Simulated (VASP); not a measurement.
Mg5SiN2, 8 atoms in the cell. It takes space group P3m1 (No. 156, trigonal). The conventional cell has a = 3.886 Å, b = 3.886 Å, c = 9.941 Å, α = 90.00°, β = 90.00°, γ = 120.00°. Within 2.7 Å of Mg (site symmetry 3m) lie 4 N at 2.01 to 2.55 Å. Mg (site symmetry 3m) has 1 N at 2.07 Å and 3 Si at 2.57 Å within 2.7 Å. Mg (site symmetry 3m) has 1 N at 2.27 Å and 3 Si at 2.51 Å and 3 Mg at 2.82 Å within 3.0 Å. Mg (site symmetry 3m) has 3 N at 2.25 Å and 6 Mg at 2.95 to 3.11 Å and 1 Si at 3.16 Å within 3.2 Å. Within 3.1 Å of Mg (site symmetry 3m) lie 3 N at 2.31 Å and 6 Mg at 2.82 to 2.87 Å and 1 Si at 2.84 Å. Within 3.3 Å of Si (site symmetry 3m) lie 8 Mg at 2.51 to 3.16 Å. N (site symmetry 3m) has 5 Mg at 2.01 to 2.25 Å within 2.7 Å. Within 3.0 Å of N (site symmetry 3m) lie 7 Mg at 2.27 to 2.55 Å.  This cell differs from its parent crystal: atoms taken out.

| Property | Result |
| --- | --- |
| Program | VASP 6.6.1 |
| Task | single point |
| Functional | PBE |
| Potentials or basis | VASP PAW PBE potentials, release 64 (Mg, Si, N) |
| Cutoff | 520 eV |
| k mesh | 4 × 4 × 2 |
| Occupations | gaussian, width 0.15 eV |
| Spin | no spin polarisation |
| Dipole correction | no |
| Further INCAR settings | ALGO = Normal; EDIFF = 1e-06; NBANDS = 22 |

Potentials or basis: VASP PAW PBE potentials, release 64 (Mg, Si, N).

The run is started by

```console
$ cat potpaw_PBE.64/Mg/POTCAR potpaw_PBE.64/Si/POTCAR potpaw_PBE.64/N/POTCAR > POTCAR
$ mpirun -np 1 vasp_std > vasp.out
```

Hardware: 1 thread of Intel Xeon 8259CL, with other jobs on the host.

Problem. How long does it take, and how much memory?

Solution. It took 100 s on 1 thread of Intel Xeon 8259CL, with other jobs on the host, peak memory 0.25 GiB. Counts: scf iterations 18, k points 8.
